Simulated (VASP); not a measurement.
# Dy3Re (Pm-3n) in VASP: relaxation of cell and atoms with PBE

Aim: the relaxation of cell and atoms of Dy3Re with PBE.

Program: VASP 6.6.1. These are calculated values, not measurements. Logs are shortened: lines on timing, memory, paths and dates and some standing lists are left out, and cuts for length are marked.

## (1) The cell of the first run

Symmetry: Pm-3n, No. 223, cubic system. Conventional cell: a = 5.769 Å, b = 5.769 Å, c = 5.769 Å, α = 90.00°, β = 90.00°, γ = 90.00°. Within 3.8 Å of Dy (site symmetry -4m2) lie 10 Dy at 2.88 to 3.53 Å and 4 Re at 3.22 Å. Within 4.2 Å of Re (site symmetry m-3) lie 12 Dy at 3.22 Å.

The cell was generated, and may not be a known phase.

## (2) Relaxation of cell and atoms, PBE

Input file INCAR:

```
ALGO     = Normal         # electronic algorithm
EDIFF    = 1E-7           # SCF threshold, eV
EDIFFG   = -0.01          # ionic threshold
ENCUT    = 600            # plane-wave cutoff, eV
GGA      = PE             # functional
GGA_COMPAT= F            
IBRION   = 2              # ionic algorithm
ISIF     = 3              # what is computed and relaxed
ISMEAR   = 0              # smearing method
LASPH    = T              # aspherical terms in the spheres
LCHARG   = F              # write CHGCAR
LMAXMIX  = 6              # l up to which the mixer works
LREAL    = F              # projectors in reciprocal space
LWAVE    = F              # write WAVECAR
NELM     = 200            # most SCF steps
NELMIN   = 4            
NSW      = 100            # ionic steps
PREC     = Accurate       # precision mode
SIGMA    = 0.1            # smearing width, eV
```

Input file KPOINTS:

```
k-points
0
Gamma
  8 8 8
```

Input file POSCAR:

```
Dy3Re
1.0
    5.7687878389      0.0000000000      0.0000000000
    0.0000000000      5.7687878389      0.0000000000
    0.0000000000      0.0000000000      5.7687878389
Dy Re
6 2
Direct
    0.2500000000      0.0000000000      0.5000000000
    0.5000000000      0.7500000000      0.0000000000
    0.7500000000      0.0000000000      0.5000000000
    0.5000000000      0.2500000000      0.0000000000
    0.0000000000      0.5000000000      0.7500000000
    0.0000000000      0.5000000000      0.2500000000
    0.0000000000      0.0000000000      0.0000000000
    0.5000000000      0.5000000000      0.5000000000
```

Potentials or basis: VASP PAW PBE potentials, release 64 (Dy_3, Re), 4f in core.

The run is started by

```console
> cat potpaw_PBE.64/Dy_3/POTCAR potpaw_PBE.64/Re/POTCAR > POTCAR
> mpirun -np 1 vasp_std > vasp.out
```

OUTCAR:

```text
EDIFF = 1E-7
   EDIFFG = -0.01
   ENCUT = 600
   GGA = PE
   IBRION = 2
   ISIF = 3
   ISMEAR = 0
   LASPH = T
   LREAL = F
   NELM = 200
   NELMIN = 4
   NSW = 100
   PREC = Accurate

 ion  position               nearest neighbor table
   1  0.250  0.000  0.500-   3 2.88   3 2.88   8 3.22   7 3.22   8 3.22   7 3.22   4 3.53   2 3.53
                             4 3.53   5 3.53   5 3.53   6 3.53   6 3.53   2 3.53
   2  0.500  0.750  0.000-   4 2.88   4 2.88   8 3.22   8 3.22   7 3.22   7 3.22   1 3.53   1 3.53
                             3 3.53   5 3.53   6 3.53   5 3.53   6 3.53   3 3.53
   3  0.750  0.000  0.500-   1 2.88   1 2.88   8 3.22   7 3.22   8 3.22   7 3.22   4 3.53   2 3.53
                             4 3.53   5 3.53   5 3.53   6 3.53   6 3.53   2 3.53
   4  0.500  0.250  0.000-   2 2.88   2 2.88   8 3.22   8 3.22   7 3.22   7 3.22   3 3.53   1 3.53
                             3 3.53   5 3.53   6 3.53   5 3.53   6 3.53   1 3.53
   5  0.000  0.500  0.750-   6 2.88   6 2.88   8 3.22   7 3.22   7 3.22   8 3.22   3 3.53   4 3.53
                             1 3.53   3 3.53   1 3.53   2 3.53   4 3.53   2 3.53
   6  0.000  0.500  0.250-   5 2.88   5 2.88   8 3.22   7 3.22   7 3.22   8 3.22   3 3.53   4 3.53
                             1 3.53   3 3.53   1 3.53   2 3.53   4 3.53   2 3.53
   7  0.000  0.000  0.000-   1 3.22   2 3.22   3 3.22   4 3.22   5 3.22   6 3.22   1 3.22   3 3.22
                             5 3.22   6 3.22   2 3.22   4 3.22
   8  0.500  0.500  0.500-   1 3.22   2 3.22   3 3.22   4 3.22   5 3.22   6 3.22   2 3.22   4 3.22
                             1 3.22   3 3.22   5 3.22   6 3.22

  LATTYP: Found a simple cubic cell.
 ALAT       =     5.7687878389

  Lattice vectors:

 A1 = (   5.7687878389,   0.0000000000,   0.0000000000)
 A2 = (   0.0000000000,   5.7687878389,   0.0000000000)
 A3 = (   0.0000000000,   0.0000000000,   5.7687878389)

Analysis of symmetry for initial positions (statically):
=====================================================================
 Subroutine PRICEL returns:
 Original cell was already a primitive cell.

 Routine SETGRP: Setting up the symmetry group for a
 simple cubic supercell.

 Subroutine GETGRP returns: Found 48 space group operations
 (whereof 24 operations were pure point group operations)
 out of a pool of 48 trial point group operations.

The static configuration has the point symmetry T_h .
 The point group associated with its full space group is O_h .

Analysis of symmetry for dynamics (positions and initial velocities):
=====================================================================
 Subroutine PRICEL returns:
 Original cell was already a primitive cell.

 Routine SETGRP: Setting up the symmetry group for a
 simple cubic supercell.

 Subroutine GETGRP returns: Found 48 space group operations
 (whereof 24 operations were pure point group operations)
 out of a pool of 48 trial point group operations.

The dynamic configuration has the point symmetry T_h .
 The point group associated with its full space group is O_h .

 Subroutine INISYM returns: Found 48 space group operations
 (whereof 24 operations are pure point group operations),
 and found     1 'primitive' translations

----------------------------------------------------------------------------------------

                                     Primitive cell

  volume of cell :     191.9790

  direct lattice vectors                    reciprocal lattice vectors
     5.768787839  0.000000000  0.000000000     0.173346642  0.000000000  0.000000000
     0.000000000  5.768787839  0.000000000     0.000000000  0.173346642  0.000000000
     0.000000000  0.000000000  5.768787839     0.000000000  0.000000000  0.173346642

  length of vectors
     5.768787839  5.768787839  5.768787839     0.173346642  0.173346642  0.173346642

  position of ions in fractional coordinates (direct lattice)
     0.250000000  0.000000000  0.500000000
     0.500000000  0.750000000  0.000000000
     0.750000000  0.000000000  0.500000000
     0.500000000  0.250000000  0.000000000
     0.000000000  0.500000000  0.750000000
     0.000000000  0.500000000  0.250000000
     0.000000000  0.000000000  0.000000000
     0.500000000  0.500000000  0.500000000

  ion indices of the primitive-cell ions
   primitive index   ion index
                 1           1
                 2           2
                 3           3
                 4           4
                 5           5
                 6           6
                 7           7
                 8           8

----------------------------------------------------------------------------------------

 KPOINTS: k-points

Automatic generation of k-mesh.
 Grid dimensions read from file:
 generate k-points for:    8    8    8

 Generating k-lattice:

  Cartesian coordinates                     Fractional coordinates (reciprocal lattice)
     0.021668330  0.000000000  0.000000000     0.125000000  0.000000000  0.000000000
     0.000000000  0.021668330  0.000000000     0.000000000  0.125000000  0.000000000
     0.000000000  0.000000000  0.021668330     0.000000000  0.000000000  0.125000000

  Length of vectors
     0.021668330  0.021668330  0.021668330

  Shift w.r.t. Gamma in fractional coordinates (k-lattice)
     0.000000000  0.000000000  0.000000000

 Subroutine IBZKPT returns following result:
 ===========================================

 Found     35 irreducible k-points:

 Following reciprocal coordinates:
            Coordinates               Weight
  0.000000  0.000000  0.000000      1.000000
  0.125000  0.000000  0.000000      6.000000
  0.250000  0.000000  0.000000      6.000000
  0.375000  0.000000  0.000000      6.000000
  0.500000  0.000000  0.000000      3.000000
  0.125000  0.125000  0.000000     12.000000
[... 16 lines left out ...]
  0.375000  0.375000  0.125000     24.000000
  0.500000  0.375000  0.125000     24.000000
 [... further k-points ...]
   k-points           NKPTS =     35   k-points in BZ     NKDIM =     35   number of bands    NBANDS=     40
   number of dos      NEDOS =    301   number of ions     NIONS =      8
   total plane-waves  NPLWV = 110592
   dimension x,y,z NGX =    48 NGY =   48 NGZ =   48
   dimension x,y,z NGXF=    96 NGYF=   96 NGZF=   96
   ions per type =               6   2
   NGX,Y,Z   is equivalent  to a cutoff of  13.83, 13.83, 13.83 a.u.
   NGXF,Y,Z  is equivalent  to a cutoff of  27.67, 27.67, 27.67 a.u.
 SYSTEM =  unknown system
   PREC   = accura    normal or accurate (medium, high low for compatibility)
   ISTART =      0    job   : 0-new  1-cont  2-samecut
   ICHARG =      2    charge: 1-file 2-atom 10-const
   ISPIN  =      1    spin polarized calculation?
   LNONCOLLINEAR =      F non collinear calculations
   LSORBIT =      F    spin-orbit coupling
   LASPH  =      T    aspherical Exc in radial PAW
   ENCUT  =  600.0 eV  44.10 Ry    6.64 a.u.  11.52 11.52 11.52*2*pi/ulx,y,z
   NELM   =    200;   NELMIN=  4; NELMDL= -5     # of ELM steps
   EDIFF  = 0.1E-06   stopping-criterion for ELM
   LREAL  =      F    real-space projection
   EDIFFG = -.1E-01   stopping-criterion for IOM
   NSW    =    100    number of steps for IOM
   IBRION =      2    ionic relax: 0-MD 1-quasi-New 2-CG
   NFREE  =      1    steps in history (QN), initial steepest desc. (CG)
   ISIF   =      3    stress and relaxation
   ISYM   =      2    0-nonsym 1-usesym 2-fastsym
   POTIM  = 0.5000    time-step for ionic-motion
   TEBEG  =    0.0;   TEEND  =   0.0 temperature during run
   PSTRESS=    0.0 pullay stress
   NELECT =      68.0000    total number of electrons
   NUPDOWN=      -1.0000    fix difference up-down
   EMIN   =  10.00;   EMAX   =-10.00  energy-range for DOS
   EFERMI =   0.00;   METHOD = LEGACY
   ISMEAR =     0;   SIGMA  =   0.10  broadening in eV -4-tet -1-fermi 0-gaus
   EFERMI_NEDOS =   21; number of points for ismear=-14 and -15
   IALGO  =     38    algorithm
   IMIX   =      4    mixing-type and parameters
     AMIX     =   0.40;   BMIX     =  1.00
     AMIX_MAG =   1.60;   BMIX_MAG =  1.00
  volume/ion in A,a.u.               =      24.00       161.94
  Fermi-wavevector in a.u.,A,eV,Ry     =   1.158315  2.188897 18.254841  1.341693
  Thomas-Fermi vector in A             =   2.294918
   LORBIT       =      0    0 simple, 1 ext, 2 COOP (PROOUT), +10 PAW based schemes
   GGA     = PE    functional components
   LHFCALC =     F    Hartree Fock is set to
   AEXX    =    0.0000 exact exchange contribution
   IVDW    =     0    specifies the selected vdW correction
   LEPSILON=     F    determine dielectric tensor
   LRPA    =     F    only Hartree local field effects (RPA)
 conjugate gradient relaxation of ions
 non-spin polarized calculation
 Gauss-broadening in eV      SIGMA  =   0.10
  energy-cutoff  :      600.00
  volume of cell :      191.98
 maximum number of plane-waves:      6439
 NGX is ok and might be reduce to    48

--------------------------------------- Ionic step        1  -------------------------------------------

 number of electron      67.9999996 magnetization

 Free energy of the ion-electron system (eV)
  ---------------------------------------------------
  ext. energy  EPLUGINS =         0.00000000
  ---------------------------------------------------
  free energy    TOTEN  =       -48.60516440 eV

  energy without entropy =      -48.53443071  energy(sigma->0) =      -48.56979756

------------------------ aborting loop because EDIFF is reached ----------------------------------------

  FORCE on cell =-STRESS in cart. coord.  units (eV):
  Direction    XX          YY          ZZ          XY          YZ          ZX
  --------------------------------------------------------------------------------------
  -------------------------------------------------------------------------------------
  Total        1.1739795      1.1739795      1.1739795      0.0000000     -0.0000000      0.0000000
  in kB        9.7975475      9.7975475      9.7975475      0.0000000     -0.0000000      0.0000000
  external PRESSURE =       9.7975475 kB  Pullay stress =       0.0000000 kB
[... 69 lines left out ...]
  energy  without entropy=      -48.5385414133  energy(sigma->0) =      -48.57499214

--------------------------------------- Ionic step        3  -------------------------------------------

 number of electron      67.9999994 magnetization

 Free energy of the ion-electron system (eV)
  ---------------------------------------------------
  ext. energy  EPLUGINS =         0.00000000
  ---------------------------------------------------
  free energy    TOTEN  =       -48.61348954 eV

  energy without entropy =      -48.54127219  energy(sigma->0) =      -48.57738087

 E-fermi :   4.1321     XC(G=0): -10.9714

 val. band max:        4.1288115746   @ k =   0.3750   0.2500   0.1250
 cond. band min:       4.1341706726   @ k =   0.5000   0.1250   0.0000
 fundamental gap:      0.0053590980
 Fermi energy:         4.1321357472

 k-point     1 :       0.0000    0.0000    0.0000
  band No.  band energies     occupation
      1     -19.9229      2.00000
      2     -19.9229      2.00000
      3     -19.7394      2.00000
      4     -18.9129      2.00000
      5     -18.9129      2.00000
      6     -18.9129      2.00000
[... 1021 lines left out ...]
     39       4.9921      0.00000
     40       5.3498      0.00000

 [... further k-points ...]

------------------------ aborting loop because EDIFF is reached ----------------------------------------

  FORCE on cell =-STRESS in cart. coord.  units (eV):
  Direction    XX          YY          ZZ          XY          YZ          ZX
  --------------------------------------------------------------------------------------
  -------------------------------------------------------------------------------------
  Total        0.0019911      0.0019911      0.0019911      0.0000000     -0.0000000     -0.0000000
  in kB        0.0163833      0.0163833      0.0163833      0.0000000     -0.0000000     -0.0000000
  external PRESSURE =       0.0163833 kB  Pullay stress =       0.0000000 kB
[... 23 lines left out ...]
  FREE ENERGIE OF THE ION-ELECTRON SYSTEM (eV)
  ---------------------------------------------------
  free  energy   TOTEN  =       -48.6134895442 eV

  energy  without entropy=      -48.5412721938  energy(sigma->0) =      -48.57738087

 reached required accuracy - stopping structural energy minimisation
```

Run time: 12 min. Hardware: 1 thread of Intel Xeon 6975P-C (Granite Rapids), shared host; peak memory 0.52 GiB.

What came out:

- Free energy: -48.6135 eV
- Relaxed volume: 24.34 Å³/atom
- Relaxed cell: a = 5.796 Å, b = 5.796 Å, c = 5.796 Å, α = 90.00°, β = 90.00°, γ = 90.00°
- Space group after relaxing (to 0.1 Å): Pm-3n (No. 223)
- Energy gained by relaxing: 1.0 meV/atom
- Ionic steps: 3
- Pressure after relaxing: 0.0 GPa
- Band gap on the k mesh: zero (bands 34 and 35 overlap by 0.62 eV)

Step by step:
| step | energy change (eV) | largest force (eV/Å) | pressure (GPa) | volume (Å³) |
| --- | --- | --- | --- | --- |
| 1 | 0.0000 | 0.0000 | 0.98 | 191.98 |
| 2 | -0.0063 | 0.0000 | -0.47 | 196.09 |
| 3 | -0.0083 | 0.0000 | 0.00 | 194.72 |

Final structure:
```xyz
8
Lattice="5.7961 0.0000 0.0000 0.0000 5.7961 0.0000 0.0000 0.0000 5.7961" Properties=species:S:1:pos:R:3 pbc="T T T"
Dy    1.4490    0.0000    2.8981
Dy    2.8981    4.3471    0.0000
Dy    4.3471    0.0000    2.8981
Dy    2.8981    1.4490    0.0000
Dy    0.0000    2.8981    4.3471
Dy    0.0000    2.8981    1.4490
Re    0.0000    0.0000    0.0000
Re    2.8981    2.8981    2.8981
```

Caveat: the highest band is partly filled, so the run has too few bands; spin-orbit coupling is left out, which moves the levels of the heavy elements; the 4f electrons are frozen in the core, so they carry no moment and show no levels.
